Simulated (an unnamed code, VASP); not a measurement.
This is a calculation of ScNbN for the unnamed code.

input.yaml

```yaml
crystal:
  lattice:
    - [3.1109744204, 0.0, 0.0]
    - [-1.5554872102, 2.6941828786, 0.0]
    - [0.0, 0.0, 10.357153]
  atoms:
    - { symbol: Nb, position: [0.335224, 0.659507, 0.24969] }
    - { symbol: Nb, position: [0.68159, 0.346812, 0.757963] }
    - { symbol: Sc, position: [-0.004736, -0.000554, 0.004484] }
    - { symbol: Sc, position: [0.003077, -0.009606, 0.496704] }
    - { symbol: "N", position: [0.34092, 0.68158, 0.630061] }
    - { symbol: "N", position: [0.660708, 0.320251, 0.369789] }
hamiltonian:
  xc: pbe
  pseudopotentials: { kind: paw }
kpoints:
  mp_grid: { grid: [10, 10, 3] }
scf:
  occupations: { method: fermi_dirac, width: 0.05 }
output:
  forces: true
  stress: true
  eigenvalues: true
```

Potentials or basis: unnamed-code PAW.

The run is started by

```bash
$ dft run input.yaml --threads 2 --pin off --max-ram 5120MiB --backend cpu --events-out ev --progress --plain --runs-dir out
```

Question: Set up the same calculation for VASP 6.6.1. Potentials there: VASP PAW PBE potentials, release 64 (Nb_sv, Sc_sv, N).

Answer: As run (the cutoff follows the program's own potentials):

Contents of INCAR:

```
ALGO = Normal
EDIFF = 1E-6
ENCUT = 520
GGA = PE
ISIF = 2
ISMEAR = -1
LASPH = True
LCHARG = False
LREAL = False
LWAVE = False
NBANDS = 38
NELM = 60
PREC = Accurate
SIGMA = 0.05
```

File KPOINTS:

```
k-points
0
Gamma
  10 10 3
```

POSCAR

```
ScNbN
1.0
    3.1109744204      0.0000000000      0.0000000000
   -1.5554872102      2.6941828786      0.0000000000
    0.0000000000      0.0000000000     10.3571530000
Nb Sc N
2 2 2
Direct
    0.3352240000      0.6595070000      0.2496900000
    0.6815900000      0.3468120000      0.7579630000
   -0.0047360000     -0.0005540000      0.0044840000
    0.0030770000     -0.0096060000      0.4967040000
    0.3409200000      0.6815800000      0.6300610000
    0.6607080000      0.3202510000      0.3697890000
```

Potentials or basis: VASP PAW PBE potentials, release 64 (Nb_sv, Sc_sv, N).

Run with:

```sh
$ cat potpaw_PBE.64/Nb_sv/POTCAR potpaw_PBE.64/Sc_sv/POTCAR potpaw_PBE.64/N/POTCAR > POTCAR
$ mpirun -np 1 vasp_std > vasp.out
```

Both were run:

|  | VASP | unnamed code | unnamed code less VASP |
| --- | --- | --- | --- |
| gap on the k mesh at the Fermi level (eV) | none | none | - |
| pressure (GPa) | -2.1 | -2.2 | -0.09 |
| traceless stress, the component that is largest in VASP (GPa) | -0.60 | -0.58 | +0.017 |
| rms of the force components (eV/Å) | 0.322 | 0.319 | -0.0025 |

Atom by atom the forces differ by 0.024 eV/Å (rms over components). A gap of «none» marks a metal or a gap that the smearing closes. The functional is the same, so the differences come from potentials, cutoffs and numerics.

Run times:

- unnamed code: 28 s of wall time on 2 threads of an Intel Xeon at 2.5 GHz (Skylake/Cascade Lake), started by `dft run input.yaml --threads 2 --pin off --max-ram 5120MiB --backend cpu --events-out ev --progress --plain --runs-dir out`.

Each run was timed once on a shared host, so it is rough. A time includes anything else that the run computed. The unnamed code was a development build. These times show the scale of the cost.
